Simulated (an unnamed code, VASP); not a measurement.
Two plane-wave programs on ZnO

File POSCAR:

```
ZnO
1.0
    2.6373700361      0.0000000000      0.0000000000
    0.0000000000      2.6373700361      0.0000000000
    0.0000000000      0.0000000000      2.6373700361
Zn O
1 1
Direct
    0.0000000000      0.0000000000      0.0000000000
    0.5000000000      0.5000000000      0.5000000000
```

The input INCAR.step1:

```
SYSTEM = ZnO
ALGO = Normal
EDIFF = 1E-5
ENCUT = 1480
GGA = PE
GGA_COMPAT = .False.
ISMEAR = -1
LASPH = .True.
LCHARG = .False.
LREAL = .False.
LWAVE = .True.
NBANDS = 16
NELM = 120
PREC = Accurate
SIGMA = 0.03
```

INCAR.step2

```
SYSTEM = ZnO
ALGO = Normal
BPARAM = 11.95
CPARAM = 0.0093
EDIFF = 1E-6
ENCUT = 1480
GGA_COMPAT = .False.
ISIF = 2
ISMEAR = -1
ISTART = 1
IVDW_NL = 2
LASPH = .True.
LCHARG = .False.
LMIXTAU = .True.
LREAL = .False.
LUSE_VDW = .True.
LWAVE = .False.
METAGGA = R2SCAN
NBANDS = 16
NELM = 120
PREC = Accurate
SIGMA = 0.03
```

File KPOINTS:

```
k-points
0
Gamma
  10 10 10
  0 0 0
```

Input for the unnamed code:

```yaml
crystal:
  lattice:
    - [2.6373700361, 0.0, 0.0]
    - [0.0, 2.6373700361, 0.0]
    - [0.0, 0.0, 2.6373700361]
  atoms:
    - { symbol: Zn, position: [0.0, 0.0, 0.0] }
    - { symbol: O, position: [0.5, 0.5, 0.5] }
kpoints:
  mp_grid: { grid: [10, 10, 10] }
  band_path:
    path: [[0.0, 0.0, 0.0], [0.0, 0.5, 0.0], [0.5, 0.5, 0.0], [0.5, 0.5, 0.5]]
    npoints: 1
hamiltonian:
  xc: r2scan
  dispersion: rvv10
scf:
  occupations: { method: fermi_dirac, width: 0.03 }
  n_extra_bands: 4
output:
  forces: true
  stress: true
  eigenvalues: true
  write_density: true
  write_potential: true
  elf: true
  volumetric_format: npy
```

Alike in both runs: task single point; functional r2SCAN; dispersion rVV10; k mesh 10 × 10 × 10; occupations fermi-dirac, width 0.03 eV; no spin polarisation.

|  | VASP | unnamed code |
| --- | --- | --- |
| version | VASP 6.6.1 | unnamed code |
| potentials or method | VASP PAW PBE potentials, release 64 (Zn, O_h) | plane waves, PAW |
| plane-wave cutoff (eV) | 1480 | 500 |
| valence electrons in the cell | 18 | 18 |

|  | VASP | unnamed code | unnamed code less VASP |
| --- | --- | --- | --- |
| pressure (GPa) | 1.3 | -0.1 | -1.32 |

VASP's potentials were made for PBE, not for r2SCAN.

Time and hardware:

|  | unnamed code | VASP |
| --- | --- | --- |
| wall time | 1.4 s | not given |
| run on | 2 threads | 1 core |
| processor | Intel Xeon 6975P-C (Granite Rapids) | Intel Xeon Platinum 8488C (Sapphire Rapids) |
| launch command | `dft run input.yaml --threads 2 --pin off --max-ram 2211MiB --backend cpu --events-out ev --progress --plain --runs-dir out` | `mpirun -np 1 vasp_std > vasp.out` |

Each run was timed once on a host shared with other jobs, which can slow it. A time includes anything else that the run computed. The unnamed code was a development build.
